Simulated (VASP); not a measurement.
# AsP: single point with PBE+D3(BJ)

System: AsP, a slab with vacuum.

```
P As
1.0
     3.61000    0.00000    0.00000
    -1.80500    3.12635    0.00000
     0.00000    0.00000   28.00000
P As
1 1
Direct
  0.33333 0.66667 0.50000
  0.66667 0.33333 0.50000
```

```yaml
Program: VASP 6.6.1
Task: single point
Functional: PBE
Dispersion: D3(BJ)
Potentials_or_basis: VASP PAW PBE potentials, release 64 (P, As)
Cutoff: 400 eV
k_mesh: 9 × 9 × 1
Occupations: gaussian, width 0.02 eV
Spin: no spin polarisation
Dipole_correction: yes
Further_INCAR_settings: ALGO = Normal; EDIFF = 1e-06; NBANDS = 12; NELMDL = -8
```

```
Band gap on the k mesh     : zero (bands 5 and 6 overlap by 0.80 eV)
Dispersion energy per atom : -0.197 eV
```

Levels at points of the mesh, in eV from the Fermi level:
```
           k point  band 1  band 2  band 3  band 4  band 5  band 6  band 7  band 8  band 9  band 10
(0.00, 0.00, 0.00)  -16.50   -5.46   -4.74   -4.74   -1.89    1.19    1.19    2.71    4.05     4.37
```

It took 44 s on 1 thread of Intel(R) Xeon(R) Platinum 8488C (Sapphire Rapids), with other jobs on the host, peak memory 0.33 GiB.
